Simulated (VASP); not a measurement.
Mg2FeH6: relaxation of the atoms with LDA

Mg2FeH6:

```
Mg Fe H
1.0
     0.00000    3.10773    3.10773
     3.10773    0.00000    3.10773
     3.10773    3.10773    0.00000
Mg Fe H
2 1 6
Direct
  0.25000 0.25000 0.25000
  0.75000 0.75000 0.75000
  0.00000 0.00000 0.00000
  0.75484 0.24516 0.24516
  0.24516 0.75484 0.24516
  0.24516 0.75484 0.75484
  0.75484 0.24516 0.75484
  0.24516 0.24516 0.75484
  0.75484 0.75484 0.24516
```

* Program: VASP 6.6.1
* Task: relaxation of the atoms
* Functional: LDA
* Potentials or basis: VASP PAW LDA potentials, release 64 (Mg, Fe, H)
* Cutoff: 520 eV
* k mesh: 8 × 8 × 8
* Occupations: gaussian, width 0.02 eV
* Spin: no spin polarisation
* Dipole correction: no
* Further INCAR settings: ALGO = Normal; EDIFF = 1e-07; IBRION = 2; EDIFFG = -0.01; NSW = 50

```json
{
 "Energy gained by relaxing": "1.0 meV/atom",
 "Ionic steps": "3",
 "Pressure after relaxing": "2.1 GPa",
 "Band gap on the k mesh": "1.78 eV"
}
```

The path:
```csv
step,energy change (eV),largest force (eV/Å),pressure (GPa)
1,0.0000,0.2118,3.34
2,-0.0082,0.0582,2.42
3,-0.0089,0.0002,2.08
```

Final structure:
```yaml
crystal:
  lattice:
    - [0.00000, 3.10773, 3.10773]
    - [3.10773, 0.00000, 3.10773]
    - [3.10773, 3.10773, 0.00000]
  atoms:
    - { symbol: Mg, position: [0.25000, 0.25000, 0.25000] }
    - { symbol: Mg, position: [0.75000, 0.75000, 0.75000] }
    - { symbol: Fe, position: [0.00000, 0.00000, 0.00000] }
    - { symbol: H, position: [0.75255, 0.24745, 0.24745] }
    - { symbol: H, position: [0.24745, 0.75255, 0.24745] }
    - { symbol: H, position: [0.24745, 0.75255, 0.75255] }
    - { symbol: H, position: [0.75255, 0.24745, 0.75255] }
    - { symbol: H, position: [0.24745, 0.24745, 0.75255] }
    - { symbol: H, position: [0.75255, 0.75255, 0.24745] }
```

Levels at points of the mesh, in eV from the valence-band top:
| k point | band 7 | band 8 | band 9 | band 10 | band 11 | band 12 |
| --- | --- | --- | --- | --- | --- | --- |
| (0.00, 0.00, 0.00) | -0.84 | -0.84 | -0.84 | 5.56 | 5.56 | 5.56 |
| (0.50, 0.00, 0.00) | -0.50 | -0.31 | -0.31 | 3.55 | 3.55 | 4.02 |
| (0.50, 0.50, 0.00) | -1.53 | 0.00 | 0.00 | 1.78 | 4.06 | 6.72 |

Run time: 52 s on 1 thread of Oxide Virtual Turin-like Processor (shared host), peak memory 0.16 GiB.

A k mesh can miss the band edges. Spin polarisation is off, so any magnetic state and its effect on volume and gap are missing.
